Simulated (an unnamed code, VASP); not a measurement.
## Te in VASP and in the unnamed code

```
Te
1.0
     4.52261    0.00000    0.00000
    -2.26130    3.91669    0.00000
     0.00000    0.00000    5.86614
Te
3
Direct
  0.72864 0.00000 0.33333
  0.00000 0.72864 0.66667
  0.27136 0.27136 0.00000
```

Change from the starting cell: strain along c alone, the other axes held, atoms relaxed: -1.5 %.

Alike in both runs: functional PBE; k mesh 12 × 12 × 6; occupations gaussian, width 0.01 eV; no spin polarisation.

The unnamed code relaxed the structure, and its values are those at the end. VASP's run is a single point on that final structure, the one shown.

|  | VASP | unnamed code |
| --- | --- | --- |
| version | VASP 6.6.1 | unnamed code |
| potentials or method | VASP PAW PBE potentials, release 64 (Te) | scalar-relativistic, plane waves, PAW |
| plane-wave cutoff (eV) | 520 | 420 |
| valence electrons in the cell | 18 | 48 |

```tsv
	VASP	unnamed code	unnamed code less VASP
gap on the k mesh at the Fermi level (eV)	0.29	0.31	+0.019
least direct gap on the mesh (eV)	0.29	0.31	+0.019
pressure (GPa)	0.5	0.5	0.00
rms of the force components (eV/Å)	0.005	0.000	-0.0047
```

VASP's potentials hold 18 valence electrons a cell and the unnamed code's 48, so a difference there can come from the potentials and not from the codes. The unnamed code's warnings: stress scf threshold loose.

Neither program's run includes spin-orbit coupling.

How long it took:

- unnamed code: 70 s of wall time on 1 thread of an Arm Neoverse V1, started by `dft run input.yaml --threads 1 --pin off --max-ram 2560MiB --backend cpu --events-out ev --progress --plain --runs-dir out`.

Each time is that of a single run on a shared host, so it is rough. The unnamed code's time covers its whole relaxation, of 3 steps. The unnamed code was a development build.
